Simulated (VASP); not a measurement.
A run of VASP 6.6.1:

INCAR

```
PREC = Accurate ; ENCUT = 500
EDIFF = 1E-6 ; ISMEAR = 0
SIGMA = 0.02 ; LREAL = False
LASPH = True ; NELM = 120
ALGO = Normal ; ISIF = 2
LWAVE = False ; LCHARG = True
GGA = PE ; LELF = True
LVHAR = True ; NBANDS = 15
GGA_COMPAT = False
```

KPOINTS

```
Automatic mesh
0
Gamma
  8 8 8
```

POSCAR

```
CaSe
1.0
    0.0000000000      2.9450000000      2.9450000000
    2.9450000000      0.0000000000      2.9450000000
    2.9450000000      2.9450000000      0.0000000000
Ca Se
1 1
Direct
    0.0000000000      0.0000000000      0.0000000000
    0.5000000000      0.5000000000      0.5000000000
```

Potentials or basis: VASP PAW PBE potentials, release 64 (Ca_sv, Se).

Launch:

```console
$ cat potpaw_PBE.64/Ca_sv/POTCAR potpaw_PBE.64/Se/POTCAR > POTCAR
$ mpirun -np 1 vasp_std > vasp.out
```

Hardware: 1 thread of AMD EPYC 7R13 Processor (Zen 3), on a shared host.

**Question.** Estimate the wall time of this run.

**Answer.** Wall time 16 s on 1 thread of AMD EPYC 7R13 Processor (Zen 3) (shared host), peak memory 0.15 GiB. Counts: scf iterations 12, k points 29.
